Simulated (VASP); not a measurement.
Wanted: the native input for a VASP 6.6.1 run.

- Task: single point
- Functional: r2SCAN
- Potentials or basis: VASP PAW PBE potentials, release 64 (B, N)
- Cutoff: 660 eV
- k mesh: 12 × 12 × 12
- Occupations: gaussian, width 0.02 eV
- Spin: no spin polarisation
- Dipole correction: no
- Further INCAR settings: ALGO = Normal; EDIFF = 1e-06; NBANDS = 11

Crystal: BN.

```xyz
2
Lattice="0.0000 1.8049 1.8049 1.8049 0.0000 1.8049 1.8049 1.8049 0.0000" Properties=species:S:1:pos:R:3 pbc="T T T"
B     0.0000    0.0000    0.0000
N     0.9024    0.9024    0.9024
```

The input as run:

POSCAR

```
BN
1.0
    0.0000000000      1.8048651676      1.8048651676
    1.8048651676      0.0000000000      1.8048651676
    1.8048651676      1.8048651676      0.0000000000
B N
1 1
Direct
    0.0000000000      0.0000000000      0.0000000000
    0.2500000000      0.2500000000      0.2500000000
```

INCAR.step1

```
SYSTEM = BN
PREC     = Accurate       ! precision mode
ENCUT    = 660            ! plane-wave cutoff, eV
ISMEAR   = 0              ! smearing method
SIGMA    = 0.02           ! smearing width, eV
LREAL    = .False.        ! projectors in reciprocal space
LASPH    = .True.         ! aspherical terms in the spheres
NELM     = 120            ! most SCF steps
NBANDS   = 11             ! bands
GGA      = PE             ! functional
ALGO     = Normal         ! electronic algorithm
EDIFF    = 1E-5           ! SCF threshold, eV
LWAVE    = .True.         ! write WAVECAR
LCHARG   = .False.        ! write CHGCAR
GGA_COMPAT= .False.
```

INCAR.step2

```
SYSTEM = BN
PREC     = Accurate       ! precision mode
ENCUT    = 660            ! plane-wave cutoff, eV
EDIFF    = 1E-6           ! SCF threshold, eV
ISMEAR   = 0              ! smearing method
SIGMA    = 0.02           ! smearing width, eV
LREAL    = .False.        ! projectors in reciprocal space
LASPH    = .True.         ! aspherical terms in the spheres
NELM     = 120            ! most SCF steps
ALGO     = Normal         ! electronic algorithm
ISIF     = 2              ! what is computed and relaxed
LWAVE    = .False.        ! write WAVECAR
LCHARG   = .False.        ! write CHGCAR
METAGGA  = R2SCAN         ! meta-GGA
LMIXTAU  = .True.       
NBANDS   = 11             ! bands
ISTART   = 1            
GGA_COMPAT= .False.
```

KPOINTS

```
Automatic mesh
0
Gamma
  12 12 12
  0 0 0
```

Potentials or basis: VASP PAW PBE potentials, release 64 (B, N).

The run is started by

```console
$ cat potpaw_PBE.64/B/POTCAR potpaw_PBE.64/N/POTCAR > POTCAR
$ cp INCAR.step1 INCAR
$ mpirun -np 1 vasp_std > vasp.out
$ cp INCAR.step2 INCAR
$ mpirun -np 1 vasp_std > vasp.out
```

It gave:

* Pressure: 1.2 GPa
* Band gap on the k mesh: 4.98 eV (least direct gap 9.55 eV)

Caveat: the PAW data sets were made with another functional, which shifts forces and pressure a little.

Wall time 35 s on 1 thread of Intel Xeon 8481C (shared host), peak memory 0.14 GiB.
